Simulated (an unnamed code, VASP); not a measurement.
**BP: VASP beside the unnamed code**

```
B P
1.0
     3.22625    0.00000    0.00000
    -1.61312    2.79401    0.00000
     0.00000    0.00000   21.12000
B P
1 1
Cartesian
  0.0000 1.8627 13.6710
  0.0000 0.0000 13.6430
```

Alike in both runs: task single point; functional LDA; k mesh 12 × 12 × 1; occupations gaussian, width 0.04 eV; no spin polarisation.

|  | VASP | unnamed code |
| --- | --- | --- |
| version | VASP 6.6.1 | unnamed code |
| potentials or method | VASP PAW LDA potentials, release 64 (B, P), cutoff 420 eV | scalar-relativistic, plane waves, PAW |
| valence electrons in the cell | 8 | 8 |

The unnamed code gave:

- gap on the k mesh at the Fermi level (eV): 0.85
- least direct gap on the mesh (eV): 0.85
- rms of the force components (eV/Å): 0.052

Q: Which values does VASP return?

A: gap on the k mesh at the Fermi level (eV): 0.86; least direct gap on the mesh (eV): 0.86; rms of the force components (eV/Å): 0.052.

The unnamed code warns that its potentials were made for another functional, while VASP's fit it. LDA's correlation is that of Perdew and Zunger in VASP and of Perdew and Wang (1992) in the unnamed code. Atom by atom the forces differ by 0.000 eV/Å (rms over components). The unnamed code's warnings: xc potential rough in thin density.

Time and hardware:

|  | VASP | unnamed code |
| --- | --- | --- |
| wall time | not given | 1.6 s |
| run on | 1 core | 2 threads |
| processor | Intel Xeon Platinum 8488C (Sapphire Rapids) | Intel Xeon 6975P-C (Granite Rapids) |
| launch command | `mpirun -np 1 vasp_std > vasp.out` | `dft run input.yaml --threads 2 --pin off --max-ram 5120MiB --backend cpu --events-out ev --progress --plain --runs-dir out` |

Each run was timed once on a shared host, so it is rough. A run may also have computed things that aren't shown. The unnamed code was a development build. These times show the scale of the cost.
